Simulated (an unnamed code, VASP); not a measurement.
**SiO2 in VASP and in the unnamed code**

```
Si O
1.0
     7.09000    0.00000    0.00000
     0.00000    7.22000    0.00000
     0.00000    0.00000    7.30000
Si O
8 16
Direct
  0.50014 0.49964 0.46047
  0.99986 0.50036 0.96047
  0.49986 0.99964 0.03953
  0.00014 0.00036 0.53953
  0.70823 0.75035 0.74955
  0.79177 0.24965 0.24955
  0.29177 0.25035 0.75045
  0.20823 0.74965 0.25045
  0.57682 0.67010 0.58529
  0.92318 0.32990 0.08529
  0.42318 0.17010 0.91471
  0.07682 0.82990 0.41471
  0.16572 0.08022 0.67152
  0.33428 0.91978 0.17152
  0.83428 0.58022 0.82848
  0.66572 0.41978 0.32848
  0.07563 0.66999 0.08679
  0.42437 0.33001 0.58679
  0.92437 0.16999 0.41321
  0.57563 0.83001 0.91321
  0.66630 0.07890 0.17097
  0.83370 0.92110 0.67097
  0.33370 0.57890 0.32903
  0.16630 0.42110 0.82903
```

Alike in both runs: functional PBE; k mesh 3 × 3 × 3; occupations fermi-dirac, width 0.02 eV; no spin polarisation.

The unnamed code relaxed the structure, and its values are those at the end. VASP's run is a single point on that final structure, the one shown.

|  | VASP | unnamed code |
| --- | --- | --- |
| version | VASP 6.6.1 | unnamed code |
| potentials or method | VASP PAW PBE potentials, release 64 (Si, O) | plane-wave PAW, scalar-relativistic |
| plane-wave cutoff (eV) | 600 | 420 |
| valence electrons in the cell | 128 | 128 |

VASP gave:

* gap on the k mesh at the Fermi level (eV): 5.49
* pressure (GPa): -0.4
* rms of the force components (eV/Å): 0.012

Estimate the unnamed code's values.

gap on the k mesh at the Fermi level (eV): 5.49; pressure (GPa): -0.3; rms of the force components (eV/Å): 0.009.

The functional is the same, so the differences come from potentials, cutoffs and numerics. The unnamed code's warnings: stress scf threshold loose.

Run times:

- unnamed code: 81 s of wall time on 1 thread of an AMD EPYC 9R45 (Zen 5), started by `dft run input.yaml --threads 1 --pin off --max-ram 3072MiB --backend cpu --events-out ev --progress --plain --runs-dir out`.

Each run was timed once on a host shared with other jobs, which can slow it. The unnamed code's time covers its whole relaxation, of 14 steps. The unnamed code was a development build. These times show the scale of the cost.
